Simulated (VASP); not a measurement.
# SnC4 (Fm-3m) in VASP: single point with PBE

Aim: the single point of SnC4 with PBE.

Program: VASP 6.6.1. These are calculated values, not measurements. Logs are shortened: lines on timing, memory, paths and dates and some standing lists are left out, and cuts for length are marked.

## 1. The cell of the first run

The structure is cubic, space group Fm-3m (No. 225). The conventional cell has a = 7.720 Å, b = 7.720 Å, c = 7.720 Å, α = 90.00°, β = 90.00°, γ = 90.00°. Sn (site symmetry m-3m) has 32 C at 3.16 to 4.29 Å and 6 Sn at 3.86 Å within 4.3 Å. Within 3.2 Å of Sn (site symmetry m-3m) lie 8 C at 2.40 Å. C (site symmetry 3m) has 3 C at 1.55 Å within 2.1 Å.

The cell was generated, and may not be a known phase.

## 2. Single point, PBE

INCAR

```
PREC = Accurate ; ENCUT = 600
EDIFF = 1E-6 ; ISMEAR = 0
SIGMA = 0.2 ; LREAL = False
LASPH = True ; NELM = 120
ALGO = Normal ; ISIF = 2
LWAVE = False ; LCHARG = False
GGA = PE ; NBANDS = 41
GGA_COMPAT = False
```

KPOINTS

```
regular mesh
0
Gamma
  3 3 3
```

POSCAR

```
SnC4
1.0
    0.0000000000      3.8600518877      3.8600518877
    3.8600518877      0.0000000000      3.8600518877
    3.8600518877      3.8600518877      0.0000000000
Sn C
2 8
Direct
    0.0000000000      0.0000000000      0.0000000000
    0.5000000000      0.5000000000      0.5000000000
    0.3207703752      0.3207703752      0.3207703752
    0.3207703752      0.3207703752      1.0376888743
    0.3207703752      1.0376888743      0.3207703752
    1.0376888743      0.3207703752      0.3207703752
    0.6792296248      0.6792296248     -0.0376888743
    0.6792296248      0.6792296248      0.6792296248
    0.6792296248     -0.0376888743      0.6792296248
   -0.0376888743      0.6792296248      0.6792296248
```

Potentials or basis: VASP PAW PBE potentials, release 64 (Sn_d, C).

Launch:

```
$ cat potpaw_PBE.64/Sn_d/POTCAR potpaw_PBE.64/C/POTCAR > POTCAR
$ mpirun -np 1 vasp_std > vasp.out
```

OUTCAR:

```text
PREC = Accurate
   ENCUT = 600
   EDIFF = 1E-6
   ISMEAR = 0
   LREAL = False
   LASPH = True
   NELM = 120
   ISIF = 2
   GGA = PE

 ion  position               nearest neighbor table
   1  0.000  0.000  0.000-
   2  0.500  0.500  0.500-   6 2.40   5 2.40   4 2.40   7 2.40   9 2.40  10 2.40   8 2.40   3 2.40

   3  0.321  0.321  0.321-   4 1.55   5 1.55   6 1.55   2 2.40
   4  0.321  0.321  0.038-   3 1.55   5 1.55   6 1.55   2 2.40
   5  0.321  0.038  0.321-   3 1.55   4 1.55   6 1.55   2 2.40
   6  0.038  0.321  0.321-   3 1.55   4 1.55   5 1.55   2 2.40
   7  0.679  0.679  0.962-   8 1.55   9 1.55  10 1.55   2 2.40
   8  0.679  0.679  0.679-   7 1.55   9 1.55  10 1.55   2 2.40
   9  0.679  0.962  0.679-   7 1.55   8 1.55  10 1.55   2 2.40
  10  0.962  0.679  0.679-   7 1.55   8 1.55   9 1.55   2 2.40

  LATTYP: Found a face centered cubic cell.
 ALAT       =     7.7201037754

  Lattice vectors:

 A1 = (   0.0000000000,   3.8600518877,   3.8600518877)
 A2 = (   3.8600518877,   0.0000000000,   3.8600518877)
 A3 = (   3.8600518877,   3.8600518877,   0.0000000000)

Analysis of symmetry for initial positions (statically):
=====================================================================
 Subroutine PRICEL returns:
 Original cell was already a primitive cell.

 Routine SETGRP: Setting up the symmetry group for a
 face centered cubic supercell.

 Subroutine GETGRP returns: Found 48 space group operations
 (whereof 48 operations were pure point group operations)
 out of a pool of 48 trial point group operations.

The static configuration has the point symmetry O_h .

Analysis of symmetry for dynamics (positions and initial velocities):
=====================================================================
 Subroutine PRICEL returns:
 Original cell was already a primitive cell.

 Routine SETGRP: Setting up the symmetry group for a
 face centered cubic supercell.

 Subroutine GETGRP returns: Found 48 space group operations
 (whereof 48 operations were pure point group operations)
 out of a pool of 48 trial point group operations.

The dynamic configuration has the point symmetry O_h .

 Subroutine INISYM returns: Found 48 space group operations
 (whereof 48 operations are pure point group operations),
 and found     1 'primitive' translations

----------------------------------------------------------------------------------------

                                     Primitive cell

  volume of cell :     115.0296

  direct lattice vectors                    reciprocal lattice vectors
     0.000000000  3.860051888  3.860051888    -0.129531938  0.129531938  0.129531938
     3.860051888  0.000000000  3.860051888     0.129531938 -0.129531938  0.129531938
     3.860051888  3.860051888  0.000000000     0.129531938  0.129531938 -0.129531938

  length of vectors
     5.458937731  5.458937731  5.458937731     0.224355897  0.224355897  0.224355897

  position of ions in fractional coordinates (direct lattice)
     0.000000000  0.000000000  0.000000000
     0.500000000  0.500000000  0.500000000
     0.320770375  0.320770375  0.320770375
     0.320770375  0.320770375  0.037688874
     0.320770375  0.037688874  0.320770375
     0.037688874  0.320770375  0.320770375
     0.679229625  0.679229625  0.962311126
     0.679229625  0.679229625  0.679229625
     0.679229625  0.962311126  0.679229625
     0.962311126  0.679229625  0.679229625

  ion indices of the primitive-cell ions
   primitive index   ion index
                 1           1
                 2           2
                 3           3
                 4           4
                 5           5
                 6           6
                 7           7
                 8           8
                 9           9
                10          10

----------------------------------------------------------------------------------------

 KPOINTS: regular mesh

Automatic generation of k-mesh.
 Grid dimensions read from file:
 generate k-points for:    3    3    3

 Generating k-lattice:

  Cartesian coordinates                     Fractional coordinates (reciprocal lattice)
    -0.043177313  0.043177313  0.043177313     0.333333333  0.000000000  0.000000000
     0.043177313 -0.043177313  0.043177313     0.000000000  0.333333333  0.000000000
     0.043177313  0.043177313 -0.043177313     0.000000000  0.000000000  0.333333333

  Length of vectors
     0.074785299  0.074785299  0.074785299

  Shift w.r.t. Gamma in fractional coordinates (k-lattice)
     0.000000000  0.000000000  0.000000000

 Subroutine IBZKPT returns following result:
 ===========================================

 Found      4 irreducible k-points:

 Following reciprocal coordinates:
            Coordinates               Weight
  0.000000  0.000000  0.000000      1.000000
  0.333333  0.000000  0.000000      8.000000
  0.333333  0.333333  0.000000      6.000000
 -0.333333  0.333333  0.000000     12.000000
   k-points           NKPTS =      4   k-points in BZ     NKDIM =      4   number of bands    NBANDS=     41
   number of dos      NEDOS =    301   number of ions     NIONS =     10
   total plane-waves  NPLWV = 110592
   dimension x,y,z NGX =    48 NGY =   48 NGZ =   48
   dimension x,y,z NGXF=    96 NGYF=   96 NGZF=   96
   ions per type =               2   8
   NGX,Y,Z   is equivalent  to a cutoff of  14.62, 14.62, 14.62 a.u.
   NGXF,Y,Z  is equivalent  to a cutoff of  29.24, 29.24, 29.24 a.u.
 SYSTEM =  unknown system
   PREC   = accura    normal or accurate (medium, high low for compatibility)
   ISTART =      0    job   : 0-new  1-cont  2-samecut
   ICHARG =      2    charge: 1-file 2-atom 10-const
   ISPIN  =      1    spin polarized calculation?
   LNONCOLLINEAR =      F non collinear calculations
   LSORBIT =      F    spin-orbit coupling
   LASPH  =      T    aspherical Exc in radial PAW
   ENCUT  =  600.0 eV  44.10 Ry    6.64 a.u.  10.90 10.90 10.90*2*pi/ulx,y,z
   NELM   =    120;   NELMIN=  2; NELMDL= -5     # of ELM steps
   EDIFF  = 0.1E-05   stopping-criterion for ELM
   LREAL  =      F    real-space projection
   EDIFFG = 0.1E-04   stopping-criterion for IOM
   NSW    =      0    number of steps for IOM
   IBRION =     -1    ionic relax: 0-MD 1-quasi-New 2-CG
   NFREE  =      0    steps in history (QN), initial steepest desc. (CG)
   ISIF   =      2    stress and relaxation
   ISYM   =      2    0-nonsym 1-usesym 2-fastsym
   POTIM  = 0.5000    time-step for ionic-motion
   TEBEG  =    0.0;   TEEND  =   0.0 temperature during run
   PSTRESS=    0.0 pullay stress
   NELECT =      60.0000    total number of electrons
   NUPDOWN=      -1.0000    fix difference up-down
   EMIN   =  10.00;   EMAX   =-10.00  energy-range for DOS
   EFERMI =   0.00;   METHOD = LEGACY
   ISMEAR =     0;   SIGMA  =   0.20  broadening in eV -4-tet -1-fermi 0-gaus
   EFERMI_NEDOS =   21; number of points for ismear=-14 and -15
   IALGO  =     38    algorithm
   IMIX   =      4    mixing-type and parameters
     AMIX     =   0.40;   BMIX     =  1.00
     AMIX_MAG =   1.60;   BMIX_MAG =  1.00
  volume/ion in A,a.u.               =      11.50        77.63
  Fermi-wavevector in a.u.,A,eV,Ry     =   1.317818  2.490315 23.628480  1.736644
  Thomas-Fermi vector in A             =   2.447832
   LORBIT       =      0    0 simple, 1 ext, 2 COOP (PROOUT), +10 PAW based schemes
   GGA     = PE    functional components
   LHFCALC =     F    Hartree Fock is set to
   AEXX    =    0.0000 exact exchange contribution
   IVDW    =     0    specifies the selected vdW correction
   LEPSILON=     F    determine dielectric tensor
   LRPA    =     F    only Hartree local field effects (RPA)
 non-spin polarized calculation
 Gauss-broadening in eV      SIGMA  =   0.20
  energy-cutoff  :      600.00
  volume of cell :      115.03
 maximum number of plane-waves:      3856
 NGX is ok and might be reduce to    48

 number of electron      60.0000004 magnetization

 Free energy of the ion-electron system (eV)
  ---------------------------------------------------
  ext. energy  EPLUGINS =         0.00000000
  ---------------------------------------------------
  free energy    TOTEN  =       -59.33451848 eV

  energy without entropy =      -59.20125403  energy(sigma->0) =      -59.26788625

 E-fermi :   6.4891     XC(G=0): -11.0373

 val. band max:        6.3696624539   @ k =   0.3333   0.0000   0.0000
 cond. band min:       6.5669574689   @ k =  -0.3333   0.3333   0.0000
 fundamental gap:      0.1972950150
 Fermi energy:         6.4890711273

 k-point     1 :       0.0000    0.0000    0.0000
  band No.  band energies     occupation
      1     -15.9578      2.00000
      2     -15.9578      2.00000
      3     -15.9570      2.00000
      4     -15.9570      2.00000
      5     -15.9570      2.00000
      6     -14.7529      2.00000
[... 33 lines left out ...]
     40      15.3125      0.00000
     41      15.5258      0.00000

 k-point     2 :       0.3333    0.0000    0.0000
  band No.  band energies     occupation
      1     -15.9598      2.00000
      2     -15.9576      2.00000
      3     -15.9576      2.00000
      4     -15.9560      2.00000
      5     -15.9560      2.00000
      6     -14.7611      2.00000
[... 33 lines left out ...]
     40      13.7293      0.00000
     41      13.7294      0.00000

 k-point     3 :       0.3333    0.3333    0.0000
  band No.  band energies     occupation
      1     -15.9618      2.00000
      2     -15.9578      2.00000
      3     -15.9574      2.00000
      4     -15.9556      2.00000
      5     -15.9556      2.00000
      6     -14.7643      2.00000
[... 33 lines left out ...]
     40      13.3687      0.00000
     41      13.9118      0.00000

 k-point     4 :      -0.3333    0.3333    0.0000
  band No.  band energies     occupation
      1     -15.9599      2.00000
      2     -15.9580      2.00000
      3     -15.9576      2.00000
      4     -15.9572      2.00000
      5     -15.9555      2.00000
      6     -14.7609      2.00000
[... 33 lines left out ...]
     40      13.2240      0.00000
     41      14.1121      0.00000

------------------------ aborting loop because EDIFF is reached ----------------------------------------

  FORCE on cell =-STRESS in cart. coord.  units (eV):
  Direction    XX          YY          ZZ          XY          YZ          ZX
  --------------------------------------------------------------------------------------
  -------------------------------------------------------------------------------------
  Total       -0.1336943     -0.1336943     -0.1336943      0.0000000      0.0000000     -0.0000000
  in kB       -1.8621478     -1.8621478     -1.8621478      0.0000000      0.0000000     -0.0000000
  external PRESSURE =      -1.8621478 kB  Pullay stress =       0.0000000 kB

 VOLUME and BASIS-vectors are now :
 -----------------------------------------------------------------------------
  energy-cutoff  :      600.00
  volume of cell :      115.03
      direct lattice vectors                 reciprocal lattice vectors
     0.000000000  3.860051888  3.860051888    -0.129531938  0.129531938  0.129531938
     3.860051888  0.000000000  3.860051888     0.129531938 -0.129531938  0.129531938
     3.860051888  3.860051888  0.000000000     0.129531938  0.129531938 -0.129531938

 POSITION                                       TOTAL-FORCE (eV/Angst)
 -----------------------------------------------------------------------------------
      0.00000      0.00000      0.00000         0.000000      0.000000     -0.000000
      3.86005      3.86005      3.86005        -0.000000      0.000000     -0.000000
      2.47638      2.47638      2.47638         0.059559      0.059559      0.059559
      1.38367      1.38367      2.47638        -0.059559     -0.059559      0.059559
      1.38367      2.47638      1.38367        -0.059559      0.059559     -0.059559
      2.47638      1.38367      1.38367         0.059559     -0.059559     -0.059559
      6.33643      6.33643      5.24372         0.059559      0.059559     -0.059559
      5.24372      5.24372      5.24372        -0.059559     -0.059559     -0.059559
      6.33643      5.24372      6.33643         0.059559     -0.059559      0.059559
      5.24372      6.33643      6.33643        -0.059559      0.059559      0.059559
 -----------------------------------------------------------------------------------
    total drift:                               -0.000000      0.000000      0.000000

  FREE ENERGIE OF THE ION-ELECTRON SYSTEM (eV)
  ---------------------------------------------------
  free  energy   TOTEN  =       -59.3345184788 eV

  energy  without entropy=      -59.2012540252  energy(sigma->0) =      -59.26788625
```

Run time: 58 s. Hardware: 1 thread of Intel Xeon 8481C, shared host; peak memory 0.31 GiB.

What came out:

```yaml
Free_energy: -59.3345 eV
Pressure: -0.2 GPa
Largest_force: 0.103 eV/Å
Band_gap_on_the_k_mesh: zero (bands 30 and 31 overlap by 0.88 eV)
```

Forces in eV/Å, atoms in the order of the input:
```
Sn   0.000  0.000  0.000
Sn   0.000  0.000  0.000
C    0.060  0.060  0.060
C   -0.060 -0.060  0.060
C   -0.060  0.060 -0.060
C    0.060 -0.060 -0.060
C    0.060  0.060 -0.060
C   -0.060 -0.060 -0.060
C    0.060 -0.060  0.060
C   -0.060  0.060  0.060
```

Caveat: the k points lie up to 0.47 Å⁻¹ apart, too coarse for converged energies and pressures of a metal; spin-orbit coupling is left out, which moves the levels of the heavy elements.

The gap in the log of VASP goes by the Fermi energy; the results here count the filled bands.